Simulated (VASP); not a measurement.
Runs of VASP 6.6.1 on CsPbCl3. The structure is that of space group Pm-3m (No. 221), or close to it. The cells are those of the table. 

```csv
level,cell,gap on the mesh (eV),pressure (GPa)
r2SCAN,"a = 5.620 Å, 5 atoms",(b),0.8
PBE,"a = 5.733 Å, 5 atoms",2.21,0.0
PBE,"a = 5.846 Å, 5 atoms",2.40,-1.1
r2SCAN,"a = 5.788 Å, 5 atoms",2.70,(a)
r2SCAN,"a = 5.733 Å, 5 atoms",2.60,-0.7
```

Alike in all rows: task single point; potentials or basis VASP PAW PBE potentials, release 64 (Cs_sv, Pb_d, Cl); no spin polarisation; k mesh 4 × 4 × 4; cutoff (eV) 520; smearing gaussian 0.01 eV.

**Question.** Estimate the missing entries.

**Answer.** (a) -1.3; (b) 2.34.

Caveats: spin-orbit coupling is left out, which moves the levels of the heavy elements; the PAW data sets were made with another functional, which shifts forces and pressure a little (at least some runs).

A k mesh can miss the band edges, and the runs leave out spin-orbit coupling on Cs, Pb.

Wall time of the runs with 5 atoms in the input: PBE single point (2 runs), 36 s to 1.8 min each; r2SCAN single point (3 runs), 2.9 to 3.5 min each. They ran on one MPI rank of various Intel Xeon processors. This isn't a like-for-like benchmark. The hosts were shared with other jobs.
